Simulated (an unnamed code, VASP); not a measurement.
# One calculation of InSb, two programs

File POSCAR:

```
InSb
1.0
    0.1031525913      3.2842802184      3.2842802184
    3.2842802184      0.1031525913      3.2842802184
    3.2842802184      3.2842802184      0.1031525913
In Sb
1 1
Direct
    0.0026055616      0.0026055616      0.0026055616
    0.2473944384      0.2473944384      0.2473944384
```

The input INCAR.step1:

```
ALGO     = Normal         # electronic algorithm
EDIFF    = 1E-5           # SCF threshold, eV
ENCUT    = 520            # plane-wave cutoff, eV
GGA      = PE             # functional
ISIF     = 2              # what is computed and relaxed
ISMEAR   = -1             # smearing method
LASPH    = T              # aspherical terms in the spheres
LCHARG   = F              # write CHGCAR
LREAL    = F              # projectors in reciprocal space
LWAVE    = T              # write WAVECAR
NBANDS   = 16             # bands
NELM     = 60             # most SCF steps
PREC     = Accurate       # precision mode
SIGMA    = 0.02           # smearing width, eV
```

INCAR.step2

```
ALGO     = Normal         # electronic algorithm
EDIFF    = 1E-6           # SCF threshold, eV
ENCUT    = 520            # plane-wave cutoff, eV
GGA      = PE             # functional
HFSCREEN = 0.2079         # screening, 1/A
ISIF     = 2              # what is computed and relaxed
ISMEAR   = -1             # smearing method
ISTART   = 1            
LASPH    = T              # aspherical terms in the spheres
LCHARG   = F              # write CHGCAR
LHFCALC  = T              # exact exchange
LREAL    = F              # projectors in reciprocal space
LWAVE    = F              # write WAVECAR
NBANDS   = 16             # bands
NELM     = 60             # most SCF steps
PREC     = Accurate       # precision mode
PRECFOCK = Normal       
SIGMA    = 0.02           # smearing width, eV
```

File KPOINTS:

```
k-points
0
Gamma
  4 4 4
```

Input for the unnamed code:

```yaml
crystal:
  lattice:
    - [0.1031525913, 3.2842802184, 3.2842802184]
    - [3.2842802184, 0.1031525913, 3.2842802184]
    - [3.2842802184, 3.2842802184, 0.1031525913]
  atoms:
    - { symbol: In, position: [0.0026055616, 0.0026055616, 0.0026055616] }
    - { symbol: Sb, position: [0.2473944384, 0.2473944384, 0.2473944384] }
kpoints:
  mp_grid: { grid: [4, 4, 4] }
  band_path:
    path:
      - [0.0, 0.0, 0.0]
      - [-0.5, -0.5, 0.0]
      - [-0.375, -0.375, 0.25]
      - [-0.375, 0.0, 0.375]
      - [0.0, 0.0, 0.5]
      - [-0.5, -0.25, 0.25]
      - [-0.023763, -0.023763, -0.023763]
    npoints: 1
hamiltonian:
  xc: hse06
scf:
  occupations: { method: fermi_dirac, width: 0.02 }
  n_extra_bands: 4
output:
  forces: true
  stress: true
  eigenvalues: true
  write_density: true
  write_potential: true
  elf: true
  volumetric_format: npy
```

Change from the starting cell: epitaxial_111 strain -3.0%.

Alike in both runs: task single point; functional HSE06; k mesh 4 × 4 × 4; occupations fermi-dirac, width 0.02 eV; no spin polarisation.

|  | VASP | unnamed code |
| --- | --- | --- |
| version | VASP 6.6.1 | unnamed code |
| potentials or method | VASP PAW PBE potentials, release 64 (In_d, Sb) | plane waves, PAW |
| plane-wave cutoff (eV) | 520 | 420 |
| valence electrons in the cell | 18 | 28 |

|  | VASP | unnamed code | unnamed code less VASP |
| --- | --- | --- | --- |
| pressure (GPa) | 1.5 | 2.0 | +0.49 |
| traceless stress, the component that is largest in VASP (GPa) | -1.03 | -1.02 | +0.009 |
| rms of the force components (eV/Å) | 0.022 | 0.016 | -0.0055 |

Atom by atom the forces differ by 0.005 eV/Å (rms over components). VASP's potentials hold 18 valence electrons a cell and the unnamed code's 28, so a difference there can come from the potentials and not from the codes. The unnamed code's warnings: stress exchange threshold loose, stress scf threshold loose.

The k mesh is coarse, so the values compare programs but aren't converged. Neither program's run includes spin-orbit coupling.

Time and hardware:

|  | unnamed code | VASP |
| --- | --- | --- |
| wall time | 25 s | not given |
| run on | 2 threads | 1 core |
| processor | AMD EPYC 7R13 (Zen 3) | Intel Xeon 6975P-C (Granite Rapids) |
| GPUs | 1 NVIDIA H100 GPU | none |
| launch command | not recorded | `mpirun -np 1 vasp_std > vasp.out` |

Each time is that of a single run on a shared host, so it is rough. A time includes anything else that the run computed. The unnamed code was a development build.
